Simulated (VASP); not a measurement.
Here is a VASP 6.6.1 calculation.

Contents of INCAR:

```
  PREC = Accurate
  ENCUT = 400
  EDIFF = 1E-6
  ISMEAR = -1
  SIGMA = 0.05
  LREAL = False
  LASPH = True
  NELM = 120
  ALGO = Normal
  ISIF = 2
  LWAVE = False
  LCHARG = False
  GGA = PE
  NBANDS = 22
  GGA_COMPAT = False
```

The input KPOINTS:

```
regular mesh
0
Gamma
  3 3 2
```

Contents of POSCAR:

```
KAl2H8
1.0
    0.0000000000      5.5017220000      0.0000000000
    5.5017220000      0.0000000000      0.0000000000
    2.7508610000      2.7508610000     -6.3999730000
K H Al
1 8 2
Direct
    0.5463754766      0.6769413249      0.3684704607
    0.7793164764      1.0671650809      0.8331927338
    0.1620653728      0.1916430213      0.4769482621
    0.5765428090      0.5830598595      0.9334534693
    0.8682539988      0.3131995995      0.2284186199
    0.2269180356     -0.0511885281      0.2030077314
    0.8255007315      0.8785110435      0.5201442256
    0.4375215521      0.4734719328      0.0481278593
    0.1401509179      0.7177302649      0.7385449907
    0.8955816651      0.8710724297      0.7186952195
    0.1192357664      0.1898383887      0.2686020707
```

Potentials or basis: VASP PAW PBE potentials, release 64 (K_sv, H, Al).

The run is started by

```bash
$ cat potpaw_PBE.64/K_sv/POTCAR potpaw_PBE.64/H/POTCAR potpaw_PBE.64/Al/POTCAR > POTCAR
$ mpirun -np 1 vasp_std > vasp.out
```

Q: Predict the pressure.

A: -1.0 GPa.

Q: What does it give for the band gap on the k mesh?

A: Zero (an odd number of electrons rules out a gap without spin polarisation).

Q: Estimate the largest force.

A: 0.103 eV/Å.

Forces on the atoms (eV/Å):
```
K   -0.075 -0.004  0.031
H    0.000  0.062 -0.015
H   -0.015  0.029 -0.053
H    0.024  0.061  0.079
H    0.035 -0.020 -0.015
H    0.012 -0.030  0.022
H    0.026 -0.056  0.000
H   -0.030 -0.036 -0.078
H   -0.038  0.013  0.064
Al   0.030 -0.017 -0.032
Al   0.030 -0.001 -0.002
```

Caveat: the k points lie up to 0.49 Å⁻¹ apart, too coarse for converged energies and pressures of a metal.

Cost: the PBE single point behind this (11 atoms in its input) took 35 s of wall time on one MPI rank of Intel Xeon 8259CL. The host was shared, so the time is rough.
